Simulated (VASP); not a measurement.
A run of VASP 6.6.1 is set up as follows.

The input INCAR:

```
SYSTEM = Si13N16
PREC = Accurate
ENCUT = 520
EDIFF = 1E-7
ISMEAR = 0
SIGMA = 0.05
LREAL = Auto
LASPH = .TRUE.
NELM = 100
ALGO = Normal
ISIF = 2
LWAVE = .FALSE.
LCHARG = .FALSE.
GGA = PE
IVDW = 12
NBANDS = 86
```

KPOINTS

```
Automatic mesh
0
G
  2 2 2
  0 0 0
```

The input POSCAR:

```
Si13N16
1.0
    7.6015000000      0.0000000000      0.0000000000
   -3.8007500000      6.5830920000      0.0000000000
    0.0000000000      0.0000000000      5.8122000000
Si N
13 16
Direct
    0.7643442601      0.1694976662      0.1244704403
    0.5885457632      0.7655211331      0.3760140323
    0.8251888281      0.5916653156      0.1206548478
    0.2306172472      0.8281516269      0.3766791239
    0.4100020207      0.2377153592      0.1279550971
    0.1715713661      0.4076707993      0.3751735196
    0.7659497247      0.1769418863      0.6244321413
    0.5835307328      0.7596182652      0.8764552700
    0.8355349624      0.6177538186      0.6101582057
    0.2405351132      0.8308700063      0.8887505485
    0.4253396507      0.2565907852      0.6272736614
    0.1716445148      0.4005497676      0.8779708307
    0.0139059322     -0.0363454569     -0.2663156651
    0.0271738274      0.3224230820      0.1255203951
    0.6950420562      0.0282253060      0.3776020094
    0.6700840972      0.7007245384      0.1265779441
    0.9742795308      0.6556813952      0.3591956049
    0.3090926909      0.9767285746      0.1336119252
    0.3303531433      0.3029628033      0.3767517055
    0.6683394353      0.3328811462      0.1210108017
    0.3299032610      0.6685204035      0.3760924468
    0.0299359377      0.3296024224      0.6267374755
    0.6831387980      0.0252309613      0.8716800771
    0.6304661191      0.6668134771      0.6251084068
    0.9734197631      0.6756801891      0.8722230037
    0.2937019257      0.9782969697      0.6341374203
    0.3522423449      0.3234205490      0.8799327201
    0.6793146669      0.3461968896      0.6193807518
    0.3256733666      0.6629461800      0.8827650785
```

Potentials or basis: VASP PAW PBE potentials, release 64 (Si, N).

Launch:

```console
$ cat potpaw_PBE.64/Si/POTCAR potpaw_PBE.64/N/POTCAR > POTCAR
$ mpirun -np 1 vasp_std > vasp.out
```

(1) Estimate the largest force.

(2) What does it give for the dispersion energy per atom?

(3) Estimate the band gap on the k mesh.

(4) What does it give for the pressure?

Results:

(1) 0.031 eV/Å.

(2) -0.277 eV.

(3) 1.00 eV.

(4) 5.1 GPa.

Caveat: the k points lie up to 0.54 Å⁻¹ apart.

Time and hardware: the PBE+D3(BJ) single point behind this (29 atoms in its input) needed 7 min on one MPI rank of Intel Xeon Platinum 8488C (Sapphire Rapids). The host was shared with other jobs.
